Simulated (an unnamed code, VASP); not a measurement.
# NaRh in VASP and in the unnamed code

```
Na Rh
1.0
     1.40904   -2.33810    0.00000
     1.40904    2.33810    0.00000
     0.00000    0.00000    5.03700
Na Rh
1 1
Direct
  0.50000 0.50000 0.50000
  0.00000 0.00000 0.00000
```

Alike in both runs: task relaxation of cell and atoms; functional PBE; k mesh 22 × 22 × 12; occupations gaussian, width 0.1 eV; no spin polarisation.

|  | VASP | unnamed code |
| --- | --- | --- |
| version | VASP 6.6.1 | unnamed code |
| potentials or method | VASP PAW PBE potentials, release 64 (Na_pv, Rh_pv) | scalar-relativistic, plane waves, PAW |
| plane-wave cutoff (eV) | 600 | 420 |
| valence electrons in the cell | 22 | 26 |

The unnamed code gave:

| Item | Value |
| --- | --- |
| gap on the k mesh at the Fermi level, each at its own relaxed structure (eV) | none |
| relaxed volume (Å³/atom) | 16.63 |
| relaxed length of the cell vector where the two differ most in proportion (Å) | 5.034 |

Estimate VASP's values.

gap on the k mesh at the Fermi level, each at its own relaxed structure (eV): none; relaxed volume (Å³/atom): 16.64; relaxed length of the cell vector where the two differ most in proportion (Å): 5.036.

A gap of «none» marks a metal or a gap that the smearing closes. VASP's potentials hold 22 valence electrons a cell and the unnamed code's 26, so a difference there can come from the potentials and not from the codes.

Time and hardware:

|  | VASP | unnamed code |
| --- | --- | --- |
| wall time | not given | 97 s |
| run on | 1 core | 1 thread |
| processor | virtual AMD Turin | Arm Neoverse V2 |
| launch command | `mpirun -np 1 vasp_std > vasp.out` | `dft run input.yaml --threads 1 --pin off --max-ram 2048MiB --backend cpu --events-out ev --progress --plain --runs-dir out` |

Each run was timed once on a shared host, so it is rough. The unnamed code's time covers its whole relaxation, of 4 steps. The unnamed code was a development build.
